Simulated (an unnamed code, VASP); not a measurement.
**One calculation of B12W, two programs**

```xyz
13
Lattice="0.0000 4.0562 4.0562 4.0562 0.0000 4.0562 4.0562 4.0562 0.0000" Properties=species:S:1:pos:R:3 pbc="T T T"
B     3.2551    2.0281    2.0281
B     0.8011    2.0281    2.0281
B     2.0281    3.2551    2.0281
B     2.0281    0.8011    2.0281
B     2.0281    2.0281    3.2551
B     2.0281    2.0281    0.8011
B     4.8573    6.0843    6.0843
B     7.3113    6.0843    6.0843
B     6.0843    4.8573    6.0843
B     6.0843    7.3113    6.0843
B     6.0843    6.0843    4.8573
B     6.0843    6.0843    7.3113
W     0.0000    0.0000    0.0000
```

Alike in both runs: functional PBE; k mesh 8 × 8 × 8; occupations gaussian, width 0.1 eV; no spin polarisation.

The unnamed code relaxed the structure, and its values are those at the end. VASP's run is a single point on that final structure, the one shown.

```csv
,VASP,unnamed code
version,VASP 6.6.1,unnamed code
potentials or method,"VASP PAW PBE potentials, release 64 (B, W_sv)","scalar-relativistic, plane waves, PAW"
plane-wave cutoff (eV),520,420
valence electrons in the cell,50,50
```

|  | VASP | unnamed code | unnamed code less VASP |
| --- | --- | --- | --- |
| gap on the k mesh at the Fermi level (eV) | none | none | - |
| pressure (GPa) | 0.0 | 0.0 | -0.02 |
| rms of the force components (eV/Å) | 0.009 | 0.001 | -0.0081 |

A gap of «none» marks a metal or a gap that the smearing closes.

Neither program's run includes spin-orbit coupling.

Cost of the runs:

- unnamed code: 45 s of wall time on 1 thread of an Intel Xeon at 2.7 GHz, started by `dft run input.yaml --threads 1 --pin off --max-ram 2560MiB --backend cpu --events-out ev --progress --plain --runs-dir out`.

Each time is that of a single run on a host shared with other jobs, which can slow it. The unnamed code's time covers its whole relaxation, of 4 steps. The unnamed code was a development build. These times show the scale of the cost.
